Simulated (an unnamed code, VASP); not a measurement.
## In3B2H3: VASP beside the unnamed code

```xyz
8
Lattice="6.1334 0.0000 0.0000 -3.0667 5.3117 0.0000 0.0000 0.0000 5.4397" Properties=species:S:1:pos:R:3 pbc="T T T"
In    1.5036    2.6730    0.0000
In    3.0667   -0.0343    0.0000
In    4.6298    2.6730    0.0000
B     3.0667    1.7706    1.8684
B     3.0667    1.7706    3.5714
H     2.1364    2.3077    2.7199
H     3.0667    0.6963    2.7199
H     3.9971    2.3077    2.7199
```

Alike in both runs: functional PBE; k mesh 3 × 3 × 2; occupations gaussian, width 0.15 eV; no spin polarisation.

The unnamed code relaxed the structure, and its values are those at the end. VASP's run is a single point on that final structure, the one shown.

|  | VASP | unnamed code |
| --- | --- | --- |
| version | VASP 6.6.1 | unnamed code |
| potentials or method | VASP PAW PBE potentials, release 64 (In_d, B, H) | scalar-relativistic, plane waves, PAW |
| plane-wave cutoff (eV) | 500 | 420 |
| valence electrons in the cell | 48 | 48 |

The unnamed code gave:

| Quantity | Value |
| --- | --- |
| gap on the k mesh at the Fermi level (eV) | none |
| pressure (GPa) | -0.1 |
| rms of the force components (eV/Å) | 0.011 |

Which values does VASP return?

gap on the k mesh at the Fermi level (eV): none; pressure (GPa): -0.2; rms of the force components (eV/Å): 0.007.

A gap of «none» marks a metal or a gap that the smearing closes. With one functional, cell and mesh, what is left measures potentials, basis and numerics.

The k mesh is coarse, so the values compare programs but aren't converged.

How long it took:

|  | VASP | unnamed code |
| --- | --- | --- |
| wall time | not given | 68 s |
| run on | 1 core | 1 thread |
| processor | Intel Xeon 8259CL | Intel Xeon at 2.7 GHz |
| launch command | `mpirun -np 1 vasp_std > vasp.out` | `dft run input.yaml --threads 1 --pin off --max-ram 2560MiB --backend cpu --events-out ev --progress --plain --runs-dir out` |

Each time is that of a single run on a shared host, so it is rough. The unnamed code's time covers its whole relaxation, of 15 steps. The unnamed code was a development build. These times show the scale of the cost.
